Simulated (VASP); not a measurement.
# KCl (Pm-3m) in VASP: further runs, part 2 of 2

VASP 6.6.1. The steps go on from the part before.

## Step 3: Single point, PBEsol

INCAR reads:

```
ALGO = Normal
EDIFF = 1E-6
ENCUT = 500
GGA = PS
GGA_COMPAT = False
ISIF = 2
ISMEAR = 0
LASPH = True
LCHARG = False
LREAL = False
LWAVE = False
NBANDS = 15
NELM = 120
PREC = Accurate
SIGMA = 0.01
```

KPOINTS reads:

```
k-points
0
Gamma
  8 8 8
```

POSCAR reads:

```
KCl
1.0
    3.1489805235      0.0000000000      0.0000000000
    0.0000000000      3.1489805235      0.0000000000
    0.0000000000      0.0000000000      3.1489805235
K Cl
1 1
Direct
    0.0000000000      0.0000000000      0.0000000000
    0.5000000000      0.5000000000      0.5000000000
```

Potentials or basis: VASP PAW PBE potentials, release 64 (K_sv, Cl).

On the command line:

```console
$ cat potpaw_PBE.64/K_sv/POTCAR potpaw_PBE.64/Cl/POTCAR > POTCAR
$ mpirun -np 1 vasp_std > vasp.out
```

OUTCAR:

```text
EDIFF = 1E-6
   ENCUT = 500
   GGA = PS
   ISIF = 2
   ISMEAR = 0
   LASPH = True
   LREAL = False
   NELM = 120
   PREC = Accurate

 ion  position               nearest neighbor table
   1  0.000  0.000  0.000-   2 2.73   2 2.73   2 2.73   2 2.73   2 2.73   2 2.73   2 2.73   2 2.73

   2  0.500  0.500  0.500-   1 2.73   1 2.73   1 2.73   1 2.73   1 2.73   1 2.73   1 2.73   1 2.73

  LATTYP: Found a simple cubic cell.
 ALAT       =     3.1489805235

  Lattice vectors:

 A1 = (   3.1489805235,   0.0000000000,   0.0000000000)
 A2 = (   0.0000000000,   3.1489805235,   0.0000000000)
 A3 = (   0.0000000000,   0.0000000000,   3.1489805235)

Analysis of symmetry for initial positions (statically):
=====================================================================
 Subroutine PRICEL returns:
 Original cell was already a primitive cell.

 Routine SETGRP: Setting up the symmetry group for a
 simple cubic supercell.

 Subroutine GETGRP returns: Found 48 space group operations
 (whereof 48 operations were pure point group operations)
 out of a pool of 48 trial point group operations.

The static configuration has the point symmetry O_h .

Analysis of symmetry for dynamics (positions and initial velocities):
=====================================================================
 Subroutine PRICEL returns:
 Original cell was already a primitive cell.

 Routine SETGRP: Setting up the symmetry group for a
 simple cubic supercell.

 Subroutine GETGRP returns: Found 48 space group operations
 (whereof 48 operations were pure point group operations)
 out of a pool of 48 trial point group operations.

The dynamic configuration has the point symmetry O_h .

 Subroutine INISYM returns: Found 48 space group operations
 (whereof 48 operations are pure point group operations),
 and found     1 'primitive' translations

----------------------------------------------------------------------------------------

                                     Primitive cell

  volume of cell :      31.2255

  direct lattice vectors                    reciprocal lattice vectors
     3.148980524  0.000000000  0.000000000     0.317563095  0.000000000  0.000000000
     0.000000000  3.148980524  0.000000000     0.000000000  0.317563095  0.000000000
     0.000000000  0.000000000  3.148980524     0.000000000  0.000000000  0.317563095

  length of vectors
     3.148980524  3.148980524  3.148980524     0.317563095  0.317563095  0.317563095

  position of ions in fractional coordinates (direct lattice)
     0.000000000  0.000000000  0.000000000
     0.500000000  0.500000000  0.500000000

  ion indices of the primitive-cell ions
   primitive index   ion index
                 1           1
                 2           2

----------------------------------------------------------------------------------------

 KPOINTS: k-points

Automatic generation of k-mesh.
 Grid dimensions read from file:
 generate k-points for:    8    8    8

 Generating k-lattice:

  Cartesian coordinates                     Fractional coordinates (reciprocal lattice)
[... 40 lines left out ...]
  0.500000  0.375000  0.125000     24.000000
 [... further k-points ...]
   k-points           NKPTS =     35   k-points in BZ     NKDIM =     35   number of bands    NBANDS=     15
   number of dos      NEDOS =    301   number of ions     NIONS =      2
   total plane-waves  NPLWV =  13824
   dimension x,y,z NGX =    24 NGY =   24 NGZ =   24
   dimension x,y,z NGXF=    48 NGYF=   48 NGZF=   48
   ions per type =               1   1
   NGX,Y,Z   is equivalent  to a cutoff of  12.67, 12.67, 12.67 a.u.
   NGXF,Y,Z  is equivalent  to a cutoff of  25.34, 25.34, 25.34 a.u.
 SYSTEM =  unknown system
   PREC   = accura    normal or accurate (medium, high low for compatibility)
   ISTART =      0    job   : 0-new  1-cont  2-samecut
   ICHARG =      2    charge: 1-file 2-atom 10-const
   ISPIN  =      1    spin polarized calculation?
   LNONCOLLINEAR =      F non collinear calculations
   LSORBIT =      F    spin-orbit coupling
   LASPH  =      T    aspherical Exc in radial PAW
   ENCUT  =  500.0 eV  36.75 Ry    6.06 a.u.   5.74  5.74  5.74*2*pi/ulx,y,z
   NELM   =    120;   NELMIN=  2; NELMDL= -5     # of ELM steps
   EDIFF  = 0.1E-05   stopping-criterion for ELM
   LREAL  =      F    real-space projection
   EDIFFG = 0.1E-04   stopping-criterion for IOM
   NSW    =      0    number of steps for IOM
   IBRION =     -1    ionic relax: 0-MD 1-quasi-New 2-CG
   NFREE  =      0    steps in history (QN), initial steepest desc. (CG)
   ISIF   =      2    stress and relaxation
   ISYM   =      2    0-nonsym 1-usesym 2-fastsym
   POTIM  = 0.5000    time-step for ionic-motion
   TEBEG  =    0.0;   TEEND  =   0.0 temperature during run
   PSTRESS=    0.0 pullay stress
   NELECT =      16.0000    total number of electrons
   NUPDOWN=      -1.0000    fix difference up-down
   EMIN   =  10.00;   EMAX   =-10.00  energy-range for DOS
   EFERMI =   0.00;   METHOD = LEGACY
   ISMEAR =     0;   SIGMA  =   0.01  broadening in eV -4-tet -1-fermi 0-gaus
   EFERMI_NEDOS =   21; number of points for ismear=-14 and -15
   IALGO  =     38    algorithm
   IMIX   =      4    mixing-type and parameters
     AMIX     =   0.40;   BMIX     =  1.00
     AMIX_MAG =   1.60;   BMIX_MAG =  1.00
  volume/ion in A,a.u.               =      15.61       105.36
  Fermi-wavevector in a.u.,A,eV,Ry     =   1.310021  2.475580 23.349699  1.716154
  Thomas-Fermi vector in A             =   2.440580
   LORBIT       =      0    0 simple, 1 ext, 2 COOP (PROOUT), +10 PAW based schemes
   GGA     = PS    functional components
   LHFCALC =     F    Hartree Fock is set to
   AEXX    =    0.0000 exact exchange contribution
   IVDW    =     0    specifies the selected vdW correction
   LEPSILON=     F    determine dielectric tensor
   LRPA    =     F    only Hartree local field effects (RPA)
 non-spin polarized calculation
 Gauss-broadening in eV      SIGMA  =   0.01
  energy-cutoff  :      500.00
  volume of cell :       31.23
 maximum number of plane-waves:       840
 NGX is ok and might be reduce to    24

 number of electron      15.9999993 magnetization

 Free energy of the ion-electron system (eV)
  ---------------------------------------------------
  ext. energy  EPLUGINS =         0.00000000
  ---------------------------------------------------
  free energy    TOTEN  =        -5.28788221 eV

  energy without entropy =       -5.28788221  energy(sigma->0) =       -5.28788221

 E-fermi :   3.5382     XC(G=0): -11.2035

 val. band max:        3.4668357579   @ k =   0.5000   0.5000   0.0000
 cond. band min:       8.2765107112   @ k =   0.0000   0.0000   0.0000
 fundamental gap:      4.8096749533
 Fermi energy:         3.5381526483

 k-point     1 :       0.0000    0.0000    0.0000
  band No.  band energies     occupation
      1     -24.3062      2.00000
      2     -10.7871      2.00000
      3      -7.4066      2.00000
      4      -7.4066      2.00000
      5      -7.4066      2.00000
      6       3.2949      2.00000
      7       3.2949      2.00000
      8       3.2949      2.00000
      9       8.2765      0.00000
     10       8.2765      0.00000
     11      12.1710      0.00000
     12      15.1818      0.00000
     13      15.1818      0.00000
     14      15.1818      0.00000
[... 401 lines left out ...]
      2     -10.3846      2.00000
      3      -8.4751      2.00000
      4      -8.1633      2.00000
      5      -7.2156      2.00000
      6       1.0111      2.00000
      7       1.2839      2.00000
      8       2.7829      2.00000
      9      10.1396      0.00000
     10      11.9109      0.00000
     11      12.4939      0.00000
     12      13.0322      0.00000
     13      16.9169      0.00000
     14      18.8621      0.00000
     15      19.2241      0.00000

 [... further k-points ...]

------------------------ aborting loop because EDIFF is reached ----------------------------------------

  FORCE on cell =-STRESS in cart. coord.  units (eV):
  Direction    XX          YY          ZZ          XY          YZ          ZX
  --------------------------------------------------------------------------------------
  -------------------------------------------------------------------------------------
  Total        7.8951894      7.8951894      7.8951894      0.0000000     -0.0000000      0.0000000
  in kB      405.1009018    405.1009018    405.1009018      0.0000000     -0.0000000      0.0000000
  external PRESSURE =     405.1009018 kB  Pullay stress =       0.0000000 kB

 VOLUME and BASIS-vectors are now :
 -----------------------------------------------------------------------------
  energy-cutoff  :      500.00
  volume of cell :       31.23
      direct lattice vectors                 reciprocal lattice vectors
     3.148980524  0.000000000  0.000000000     0.317563095  0.000000000  0.000000000
     0.000000000  3.148980524  0.000000000     0.000000000  0.317563095  0.000000000
     0.000000000  0.000000000  3.148980524     0.000000000  0.000000000  0.317563095

 POSITION                                       TOTAL-FORCE (eV/Angst)
 -----------------------------------------------------------------------------------
      0.00000      0.00000      0.00000         0.000000      0.000000      0.000000
      1.57449      1.57449      1.57449         0.000000      0.000000      0.000000
 -----------------------------------------------------------------------------------
    total drift:                                0.000000      0.000000     -0.000000

  FREE ENERGIE OF THE ION-ELECTRON SYSTEM (eV)
  ---------------------------------------------------
  free  energy   TOTEN  =        -5.2878822139 eV

  energy  without entropy=       -5.2878822139  energy(sigma->0) =       -5.28788221
```

Wall time 13 s (1 thread of AMD EPYC 7R13 (Zen 3), shared host); peak memory 0.11 GiB.

Results:

```yaml
Free_energy: -5.2879 eV
Pressure: 40.5 GPa
Band_gap_on_the_k_mesh: 4.81 eV (least direct gap 4.98 eV)
```

Caveat: the cell stands under pressure; the PAW data sets were made with another functional, which shifts forces and pressure a little.
